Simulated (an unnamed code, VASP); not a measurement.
# BeTeS4: VASP beside the unnamed code

```
Be Te S
1.0
     3.59418    0.00000    0.00000
    -1.79709    3.11265    0.00000
     0.00000    0.00000   12.35002
Be Te S
1 1 4
Direct
  0.00000 0.00000 0.50000
  0.66667 0.33333 0.00000
  0.66667 0.33333 0.58850
  0.00000 0.00000 0.86099
  0.00000 0.00000 0.13901
  0.66667 0.33333 0.41150
```

Change from the starting cell: species swapped into the NbWSe4 type (P-6m2, No. 187).

Alike in both runs: functional PBE; k mesh 4 × 4 × 1; occupations gaussian, width 0.15 eV; no spin polarisation.

The unnamed code relaxed the structure, and its values are those at the end. VASP's run is a single point on that final structure, the one shown.

|  | VASP | unnamed code |
| --- | --- | --- |
| version | VASP 6.6.1 | unnamed code |
| potentials or method | VASP PAW PBE potentials, release 64 (Be, Te, S) | scalar-relativistic, plane waves, PAW |
| plane-wave cutoff (eV) | 600 | 420 |
| valence electrons in the cell | 32 | 42 |

The unnamed code gave:

| Property | Result |
| --- | --- |
| gap on the k mesh at the Fermi level (eV) | 0.12 |
| least direct gap on the mesh (eV) | 0.66 |
| pressure (GPa) | 0.0 |
| rms of the force components (eV/Å) | 0.015 |

Which values does VASP return?

gap on the k mesh at the Fermi level (eV): 0.12; least direct gap on the mesh (eV): 0.68; pressure (GPa): -0.2; rms of the force components (eV/Å): 0.040.

VASP's potentials hold 32 valence electrons a cell and the unnamed code's 42, so a difference there can come from the potentials and not from the codes.

The k mesh is coarse, so the values compare programs but aren't converged. Neither program's run includes spin-orbit coupling.

Cost of the runs:

- unnamed code: 17 s of wall time on 1 thread of an AMD EPYC 7R43 (Zen 3), started by `dft run input.yaml --threads 1 --pin off --max-ram 2560MiB --backend cpu --events-out ev --progress --plain --runs-dir out`.

Each run was timed once on a shared host, so it is rough. The unnamed code's time covers its whole relaxation, of 7 steps. The unnamed code was a development build. These times show the scale of the cost.
